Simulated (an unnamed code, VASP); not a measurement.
## One calculation of Ag, two programs

The input INCAR:

```
PREC     = Accurate       # precision mode
ENCUT    = 520            # plane-wave cutoff, eV
EDIFF    = 1E-6           # SCF threshold, eV
ISMEAR   = 0              # smearing method
SIGMA    = 0.15           # smearing width, eV
LREAL    = F              # projectors in reciprocal space
LASPH    = T              # aspherical terms in the spheres
NELM     = 100            # most SCF steps
ALGO     = Fast           # electronic algorithm
ISIF     = 2              # what is computed and relaxed
LWAVE    = F              # write WAVECAR
LCHARG   = F              # write CHGCAR
GGA      = PS             # functional
NBANDS   = 12             # bands
```

KPOINTS

```
Automatic mesh
0
Gamma
  20 20 20
```

POSCAR

```
Ag
1.0
   -1.6556540000      1.6556540000      1.7384367000
    1.6556540000     -1.6556540000      1.7384367000
    1.6556540000      1.6556540000     -1.7384367000
Ag
1
Direct
    0.0000000000      0.0000000000      0.0000000000
```

Input for the unnamed code:

```yaml
crystal:
  lattice:
    - [-1.655654, 1.655654, 1.7384367]
    - [1.655654, -1.655654, 1.7384367]
    - [1.655654, 1.655654, -1.7384367]
  atoms:
    - { symbol: Ag, position: [0.0, 0.0, 0.0] }
basis:
  ecutwfc: 420
kpoints:
  mp_grid: { grid: [20, 20, 20] }
hamiltonian:
  xc: pbesol
scf:
  occupations: { method: gaussian, width: 0.15 }
output:
  forces: true
  stress: true
  eigenvalues: true
```

Change from the starting cell: strain +0.000 along x and y, +0.050 along z, atoms carried along.

Alike in both runs: task single point; functional PBEsol; k mesh 20 × 20 × 20; occupations gaussian, width 0.15 eV; no spin polarisation.

```csv
,VASP,unnamed code
version,VASP 6.6.1,unnamed code
potentials or method,"VASP PAW PBE potentials, release 64 (Ag)","scalar-relativistic, plane waves, PAW"
plane-wave cutoff (eV),520,420
valence electrons in the cell,11,19
```

The unnamed code gave:

```
gap on the k mesh at the Fermi level (eV)                     : none
pressure (GPa)                                                : -10.2
traceless stress, the component that is largest in VASP (GPa) : 0.36
```

Problem. Estimate VASP's values.

Solution. gap on the k mesh at the Fermi level (eV): none; pressure (GPa): -10.2; traceless stress, the component that is largest in VASP (GPa): 0.35.

VASP's potentials were made for PBE, not for PBEsol. A gap of «none» marks a metal or a gap that the smearing closes. With one functional, cell and mesh, what is left measures potentials, basis and numerics. VASP's potentials hold 11 valence electrons a cell and the unnamed code's 19, so a difference there can come from the potentials and not from the codes.

Cost of the runs:

|  | unnamed code | VASP |
| --- | --- | --- |
| wall time | 17 s | not given |
| run on | 1 thread | 1 core |
| processor | Intel Xeon at 2.5 GHz (Skylake/Cascade Lake) | Intel Xeon 6975P-C (Granite Rapids) |
| launch command | `dft run input.yaml --threads 1 --pin off --max-ram 2560MiB --backend cpu --events-out ev --progress --plain --runs-dir out` | `mpirun -np 1 vasp_std > vasp.out` |

Each time is that of a single run on a shared host, so it is rough. A time includes anything else that the run computed. The unnamed code was a development build. These times show the scale of the cost.
